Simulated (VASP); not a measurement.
# AlIn3N2 (P-6m2) in VASP: single point with PBE

Aim: the single point of AlIn3N2 with PBE.

All numbers are computed with VASP 6.6.1; they aren't measurements. Logs are shortened: lines on timing, memory, paths and dates and some standing lists are left out, and cuts for length are marked.

## Step 1: The cell of the first run

The structure is hexagonal, space group P-6m2 (No. 187). The conventional cell has a = 4.178 Å, b = 4.178 Å, c = 8.754 Å, α = 90.00°, β = 90.00°, γ = 120.00°. Within 3.2 Å of Al (site symmetry -6m2) lie 3 In at 2.41 Å. Within 3.3 Å of In (site symmetry 3m) lie 3 N at 2.48 Å and 1 In at 2.98 Å. Within 3.0 Å of In (site symmetry -6m2) lie 2 N at 2.29 Å and 3 Al at 2.41 Å. Within 3.0 Å of N (site symmetry 3m) lie 4 In at 2.29 to 2.48 Å.

The cell was generated, and may not be a known phase.

## Step 2: Single point, PBE

Contents of INCAR:

```
SYSTEM = AlIn3N2
PREC = Accurate
ENCUT = 600
EDIFF = 1E-6
ISMEAR = 0
SIGMA = 0.15
LREAL = .False.
LASPH = .True.
NELM = 120
ALGO = Normal
ISIF = 2
LWAVE = .False.
LCHARG = .False.
GGA = PE
NBANDS = 35
GGA_COMPAT = .False.
```

Contents of KPOINTS:

```
regular mesh
0
Gamma
  4 4 2
  0 0 0
```

Contents of POSCAR:

```
AlIn3N2
1.0
    4.1778795168      0.0000000000      0.0000000000
   -2.0889397584      3.6181497955      0.0000000000
    0.0000000000      0.0000000000      8.7535422405
Al In N
1 3 2
Direct
    0.6666666667      0.3333333333      0.5000000000
    0.0000000000      0.0000000000      0.1701871689
    0.0000000000      0.0000000000      0.8298128311
    0.3333333333      0.6666666667      0.5000000000
    0.3333333333      0.6666666667      0.7619428256
    0.3333333333      0.6666666667      0.2380571744
```

Potentials or basis: VASP PAW PBE potentials, release 64 (Al, In_d, N).

On the command line:

```sh
cat potpaw_PBE.64/Al/POTCAR potpaw_PBE.64/In_d/POTCAR potpaw_PBE.64/N/POTCAR > POTCAR
mpirun -np 1 vasp_std > vasp.out
```

OUTCAR:

```text
SYSTEM = AlIn3N2
   PREC = Accurate
   ENCUT = 600
   EDIFF = 1E-6
   ISMEAR = 0
   LREAL = .False.
   LASPH = .True.
   NELM = 120
   ISIF = 2
   GGA = PE

 ion  position               nearest neighbor table
   1  0.667  0.333  0.500-   4 2.41   4 2.41   4 2.41
   2  0.000  0.000  0.170-   6 2.48   6 2.48   6 2.48   3 2.98   4 3.76   4 3.76   4 3.76
   3  0.000  0.000  0.830-   5 2.48   5 2.48   5 2.48   2 2.98   4 3.76   4 3.76   4 3.76
   4  0.333  0.667  0.500-   5 2.29   6 2.29   1 2.41   1 2.41   1 2.41   3 3.76   2 3.76   3 3.76
                             2 3.76   3 3.76   2 3.76
   5  0.333  0.667  0.762-   4 2.29   3 2.48   3 2.48   3 2.48
   6  0.333  0.667  0.238-   4 2.29   2 2.48   2 2.48   2 2.48

  LATTYP: Found a hexagonal cell.
 ALAT       =     4.1778795168
 C/A-ratio  =     2.0952117468

  Lattice vectors:

 A1 = (   4.1778795168,   0.0000000000,   0.0000000000)
 A2 = (  -2.0889397584,   3.6181497955,   0.0000000000)
 A3 = (   0.0000000000,   0.0000000000,   8.7535422405)

Analysis of symmetry for initial positions (statically):
=====================================================================
 Subroutine PRICEL returns:
 Original cell was already a primitive cell.

 Routine SETGRP: Setting up the symmetry group for a
 hexagonal supercell.

 Subroutine GETGRP returns: Found 12 space group operations
 (whereof 12 operations were pure point group operations)
 out of a pool of 24 trial point group operations.

The static configuration has the point symmetry D_3h.

Analysis of symmetry for dynamics (positions and initial velocities):
=====================================================================
 Subroutine PRICEL returns:
 Original cell was already a primitive cell.

 Routine SETGRP: Setting up the symmetry group for a
 hexagonal supercell.

 Subroutine GETGRP returns: Found 12 space group operations
 (whereof 12 operations were pure point group operations)
 out of a pool of 24 trial point group operations.

The dynamic configuration has the point symmetry D_3h.

 Subroutine INISYM returns: Found 12 space group operations
 (whereof 12 operations are pure point group operations),
 and found     1 'primitive' translations

----------------------------------------------------------------------------------------

                                     Primitive cell

  volume of cell :     132.3202

  direct lattice vectors                    reciprocal lattice vectors
     4.177879517  0.000000000  0.000000000     0.239355873  0.138192178  0.000000000
    -2.088939758  3.618149795  0.000000000     0.000000000  0.276384356  0.000000000
     0.000000000  0.000000000  8.753542240     0.000000000  0.000000000  0.114239467

  length of vectors
     4.177879517  4.177879517  8.753542240     0.276384356  0.276384356  0.114239467

  position of ions in fractional coordinates (direct lattice)
     0.666666667  0.333333333  0.500000000
     0.000000000  0.000000000  0.170187169
     0.000000000  0.000000000  0.829812831
     0.333333333  0.666666667  0.500000000
     0.333333333  0.666666667  0.761942826
     0.333333333  0.666666667  0.238057174

  ion indices of the primitive-cell ions
   primitive index   ion index
                 1           1
                 2           2
                 3           3
                 4           4
                 5           5
                 6           6

----------------------------------------------------------------------------------------

 KPOINTS: regular mesh

Automatic generation of k-mesh.
 Grid dimensions read from file:
 generate k-points for:    4    4    2

 Generating k-lattice:

  Cartesian coordinates                     Fractional coordinates (reciprocal lattice)
     0.059838968  0.034548044  0.000000000     0.250000000  0.000000000  0.000000000
     0.000000000  0.069096089  0.000000000     0.000000000  0.250000000  0.000000000
     0.000000000  0.000000000  0.057119734     0.000000000  0.000000000  0.500000000

  Length of vectors
     0.069096089  0.069096089  0.057119734

  Shift w.r.t. Gamma in fractional coordinates (k-lattice)
     0.000000000  0.000000000  0.000000000

 Subroutine IBZKPT returns following result:
 ===========================================

 Found      8 irreducible k-points:

 Following reciprocal coordinates:
            Coordinates               Weight
  0.000000  0.000000  0.000000      1.000000
  0.250000  0.000000  0.000000      6.000000
  0.500000  0.000000  0.000000      3.000000
  0.250000  0.250000  0.000000      6.000000
  0.000000  0.000000  0.500000      1.000000
  0.250000  0.000000  0.500000      6.000000
  0.500000  0.000000  0.500000      3.000000
  0.250000  0.250000  0.500000      6.000000
   k-points           NKPTS =      8   k-points in BZ     NKDIM =      8   number of bands    NBANDS=     35
   number of dos      NEDOS =    301   number of ions     NIONS =      6
   total plane-waves  NPLWV =  90720
   dimension x,y,z NGX =    36 NGY =   36 NGZ =   70
   dimension x,y,z NGXF=    72 NGYF=   72 NGZF=  140
   ions per type =               1   3   2
   NGX,Y,Z   is equivalent  to a cutoff of  14.33, 14.33, 13.29 a.u.
   NGXF,Y,Z  is equivalent  to a cutoff of  28.65, 28.65, 26.59 a.u.
 SYSTEM =  AlIn3N2
   PREC   = accura    normal or accurate (medium, high low for compatibility)
   ISTART =      0    job   : 0-new  1-cont  2-samecut
   ICHARG =      2    charge: 1-file 2-atom 10-const
   ISPIN  =      1    spin polarized calculation?
   LNONCOLLINEAR =      F non collinear calculations
   LSORBIT =      F    spin-orbit coupling
   LASPH  =      T    aspherical Exc in radial PAW
   ENCUT  =  600.0 eV  44.10 Ry    6.64 a.u.   8.34  8.34 17.48*2*pi/ulx,y,z
   NELM   =    120;   NELMIN=  2; NELMDL= -5     # of ELM steps
   EDIFF  = 0.1E-05   stopping-criterion for ELM
   LREAL  =      F    real-space projection
   EDIFFG = 0.1E-04   stopping-criterion for IOM
   NSW    =      0    number of steps for IOM
   IBRION =     -1    ionic relax: 0-MD 1-quasi-New 2-CG
   NFREE  =      0    steps in history (QN), initial steepest desc. (CG)
   ISIF   =      2    stress and relaxation
   ISYM   =      2    0-nonsym 1-usesym 2-fastsym
   POTIM  = 0.5000    time-step for ionic-motion
   TEBEG  =    0.0;   TEEND  =   0.0 temperature during run
   PSTRESS=    0.0 pullay stress
   NELECT =      52.0000    total number of electrons
   NUPDOWN=      -1.0000    fix difference up-down
   EMIN   =  10.00;   EMAX   =-10.00  energy-range for DOS
   EFERMI =   0.00;   METHOD = LEGACY
   ISMEAR =     0;   SIGMA  =   0.15  broadening in eV -4-tet -1-fermi 0-gaus
   EFERMI_NEDOS =   21; number of points for ismear=-14 and -15
   IALGO  =     38    algorithm
   IMIX   =      4    mixing-type and parameters
     AMIX     =   0.40;   BMIX     =  1.00
     AMIX_MAG =   1.60;   BMIX_MAG =  1.00
  volume/ion in A,a.u.               =      22.05       148.82
  Fermi-wavevector in a.u.,A,eV,Ry     =   1.199133  2.266032 19.564073  1.437919
  Thomas-Fermi vector in A             =   2.335003
   LORBIT       =      0    0 simple, 1 ext, 2 COOP (PROOUT), +10 PAW based schemes
   GGA     = PE    functional components
   LHFCALC =     F    Hartree Fock is set to
   AEXX    =    0.0000 exact exchange contribution
   IVDW    =     0    specifies the selected vdW correction
   LEPSILON=     F    determine dielectric tensor
   LRPA    =     F    only Hartree local field effects (RPA)
 non-spin polarized calculation
 Gauss-broadening in eV      SIGMA  =   0.15
  energy-cutoff  :      600.00
  volume of cell :      132.32
 maximum number of plane-waves:      4433
 NGX is ok and might be reduce to    36

 number of electron      52.0000013 magnetization

 Free energy of the ion-electron system (eV)
  ---------------------------------------------------
  ext. energy  EPLUGINS =         0.00000000
  ---------------------------------------------------
  free energy    TOTEN  =       -22.40949083 eV

  energy without entropy =      -22.36213637  energy(sigma->0) =      -22.38581360

 E-fermi :   5.0939     XC(G=0):  -9.3574

 val. band max:        5.0676111821   @ k =   0.5000   0.0000   0.0000
 cond. band min:       5.1007152093   @ k =   0.2500   0.2500   0.5000
 fundamental gap:      0.0331040273
 Fermi energy:         5.0938613412

 k-point     1 :       0.0000    0.0000    0.0000
  band No.  band energies     occupation
      1     -10.0249      2.00000
      2      -9.8687      2.00000
      3      -9.8687      2.00000
      4      -9.4848      2.00000
      5      -9.4848      2.00000
      6      -9.4630      2.00000
[... 27 lines left out ...]
     34      10.7646      0.00000
     35      10.7667      0.00000

 k-point     2 :       0.2500    0.0000    0.0000
  band No.  band energies     occupation
      1     -10.0289      2.00000
      2      -9.8817      2.00000
      3      -9.8318      2.00000
      4      -9.5039      2.00000
      5      -9.4895      2.00000
      6      -9.4402      2.00000
[... 27 lines left out ...]
     34      10.2184      0.00000
     35      11.7391      0.00000

 k-point     3 :       0.5000    0.0000    0.0000
  band No.  band energies     occupation
      1     -10.0385      2.00000
      2      -9.8944      2.00000
      3      -9.7941      2.00000
      4      -9.5187      2.00000
      5      -9.4943      2.00000
      6      -9.4677      2.00000
[... 27 lines left out ...]
     34      10.6648      0.00000
     35      11.4258      0.00000

 k-point     4 :       0.2500    0.2500    0.0000
  band No.  band energies     occupation
      1     -10.0354      2.00000
      2      -9.8747      2.00000
      3      -9.8151      2.00000
      4      -9.5142      2.00000
      5      -9.4996      2.00000
      6      -9.4570      2.00000
[... 27 lines left out ...]
     34      10.5165      0.00000
     35      10.8520      0.00000

 k-point     5 :       0.0000    0.0000    0.5000
  band No.  band energies     occupation
      1     -10.0107      2.00000
      2      -9.8685      2.00000
      3      -9.8685      2.00000
      4      -9.5572      2.00000
      5      -9.4874      2.00000
      6      -9.4874      2.00000
[... 27 lines left out ...]
     34       9.7998      0.00000
     35       9.7998      0.00000

 k-point     6 :       0.2500    0.0000    0.5000
  band No.  band energies     occupation
      1     -10.0180      2.00000
      2      -9.8812      2.00000
      3      -9.8316      2.00000
      4      -9.5513      2.00000
      5      -9.4929      2.00000
      6      -9.4877      2.00000
[... 27 lines left out ...]
     34      10.6621      0.00000
     35      11.1703      0.00000

 k-point     7 :       0.5000    0.0000    0.5000
  band No.  band energies     occupation
      1     -10.0298      2.00000
      2      -9.8938      2.00000
      3      -9.7941      2.00000
      4      -9.5479      2.00000
      5      -9.5035      2.00000
      6      -9.4987      2.00000
[... 27 lines left out ...]
     34      10.7129      0.00000
     35      11.5260      0.00000

 k-point     8 :       0.2500    0.2500    0.5000
  band No.  band energies     occupation
      1     -10.0272      2.00000
      2      -9.8744      2.00000
      3      -9.8147      2.00000
      4      -9.5354      2.00000
      5      -9.5143      2.00000
      6      -9.4878      2.00000
[... 27 lines left out ...]
     34      10.6349      0.00000
     35      11.9023      0.00000

------------------------ aborting loop because EDIFF is reached ----------------------------------------

  FORCE on cell =-STRESS in cart. coord.  units (eV):
  Direction    XX          YY          ZZ          XY          YZ          ZX
  --------------------------------------------------------------------------------------
  -------------------------------------------------------------------------------------
  Total       -0.0318886     -0.0318886     -0.1735126      0.0000000     -0.0000000      0.0000000
  in kB       -0.3861181     -0.3861181     -2.1009483      0.0000000     -0.0000000      0.0000000
  external PRESSURE =      -0.9577282 kB  Pullay stress =       0.0000000 kB

 VOLUME and BASIS-vectors are now :
 -----------------------------------------------------------------------------
  energy-cutoff  :      600.00
  volume of cell :      132.32
      direct lattice vectors                 reciprocal lattice vectors
     4.177879517  0.000000000  0.000000000     0.239355873  0.138192178  0.000000000
    -2.088939758  3.618149795  0.000000000     0.000000000  0.276384356  0.000000000
     0.000000000  0.000000000  8.753542240     0.000000000  0.000000000  0.114239467

 POSITION                                       TOTAL-FORCE (eV/Angst)
 -----------------------------------------------------------------------------------
      2.08894      1.20605      4.37677         0.000000     -0.000000      0.000000
      0.00000      0.00000      1.48974        -0.000000      0.000000     -0.011823
      0.00000      0.00000      7.26380        -0.000000      0.000000      0.011823
     -0.00000      2.41210      4.37677        -0.000000      0.000000      0.000000
     -0.00000      2.41210      6.66970        -0.000000      0.000000      0.000801
     -0.00000      2.41210      2.08384        -0.000000      0.000000     -0.000801
 -----------------------------------------------------------------------------------
    total drift:                                0.000000     -0.000000     -0.000000

  FREE ENERGIE OF THE ION-ELECTRON SYSTEM (eV)
  ---------------------------------------------------
  free  energy   TOTEN  =       -22.4094908335 eV

  energy  without entropy=      -22.3621363690  energy(sigma->0) =      -22.38581360
```

Wall time 66 s (1 thread of Intel Xeon 8481C, shared host); peak memory 0.3 GiB.

Results:

| Quantity | Value |
| --- | --- |
| Free energy | -22.4095 eV |
| Pressure | -0.1 GPa |
| Largest force | 0.012 eV/Å |
| Band gap on the k mesh | zero (bands 26 and 27 overlap by 0.21 eV) |

Forces on the atoms (eV/Å):
```
Al   0.000  0.000  0.000
In   0.000  0.000 -0.012
In   0.000  0.000  0.012
In   0.000  0.000  0.000
N    0.000  0.000  0.001
N    0.000  0.000 -0.001
```

Caveat: the k points lie up to 0.43 Å⁻¹ apart; semilocal functionals underestimate gaps, and a narrow one can read as zero; spin-orbit coupling is left out, which moves the levels of the heavy elements.

The gap in the log of VASP goes by the Fermi energy; the results here count the filled bands.